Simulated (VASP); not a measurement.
Here is a VASP 6.6.1 calculation.

The input INCAR:

```
SYSTEM = Cd
ALGO = Normal
EDIFF = 1E-7
ENCUT = 520
GGA = PE
ISIF = 2
ISMEAR = 1
LASPH = .TRUE.
LCHARG = .FALSE.
LREAL = .FALSE.
LWAVE = .FALSE.
NBANDS = 19
NELM = 100
PREC = Accurate
SIGMA = 0.1
```

KPOINTS

```
k-points
0
G
  9 9 9
  0 0 0
```

The input POSCAR:

```
Cd
1.0
    0.0000000000      3.2833788727      3.2833788727
    3.2833788727      0.0000000000      3.2833788727
    3.2833788727      3.2833788727      0.0000000000
Cd
2
Direct
    0.0000000000      0.0000000000      0.0000000000
    0.2500000000      0.2500000000      0.2500000000
```

Potentials or basis: VASP PAW PBE potentials, release 64 (Cd).

The run is started by

```bash
$ cat potpaw_PBE.64/Cd/POTCAR > POTCAR
$ mpirun -np 1 vasp_std > vasp.out
```

Estimate the pressure.

0.8 GPa.

Predict the band gap on the k mesh.

zero (band 12 reaches 4.75 eV, above the bottom of band 13 at -0.18 eV).

The PBE single point behind this (2 atoms in its input) took 32 s of wall time on one MPI rank of Intel Xeon Platinum 8488C (Sapphire Rapids). The host was shared, so the time is rough.
